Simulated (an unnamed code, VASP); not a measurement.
## Two plane-wave programs on Co

```xyz
2
Lattice="2.5205 0.0000 0.0000 -1.2602 2.1828 0.0000 0.0000 0.0000 4.1000" Properties=species:S:1:pos:R:3 pbc="T T T"
Co    1.2602    0.7276    3.0750
Co    0.0000    1.4552    1.0250
```

Alike in both runs: task single point; functional PBE0; k mesh 8 × 8 × 4; occupations fermi-dirac, width 0.05 eV; collinear spin.

|  | VASP | unnamed code |
| --- | --- | --- |
| version | VASP 6.6.1 | unnamed code |
| potentials or method | VASP PAW PBE potentials, release 64 (Co) | unnamed-code PAW |
| plane-wave cutoff (eV) | 520 | 420 |
| valence electrons in the cell | 18 | 34 |

The unnamed code gave:

```
gap on the k mesh at the Fermi level (eV)                     : none
pressure (GPa)                                                : -10.2
traceless stress, the component that is largest in VASP (GPa) : -0.12
net moment per atom (μB)                                      : 1.85
size of the moment on the site where the two differ most (μB) : 2.08
```

Q: Estimate VASP's values.

A: gap on the k mesh at the Fermi level (eV): none; pressure (GPa): -12.2; traceless stress, the component that is largest in VASP (GPa): -0.02; net moment per atom (μB): 1.78; size of the moment on the site where the two differ most (μB): 1.87.

Site moments also hang on the region over which each program counts them. A gap of «none» marks a metal or a gap that the smearing closes. The functional is the same, so the differences come from potentials, cutoffs and numerics. VASP's potentials hold 18 valence electrons a cell and the unnamed code's 34, so a difference there can come from the potentials and not from the codes.

The k mesh is coarse, so the values compare programs but aren't converged. Noted on the unnamed code's run: the magnetic or orbital state may not be the lowest.

Cost of the runs:

- unnamed code: 102 s of wall time on 1 NVIDIA H100 GPU, with 2 threads of an AMD EPYC 7R13 (Zen 3).

Each run was timed once on a shared host, so it is rough. A run may also have computed things that aren't shown. The unnamed code was a development build. These times show the scale of the cost.
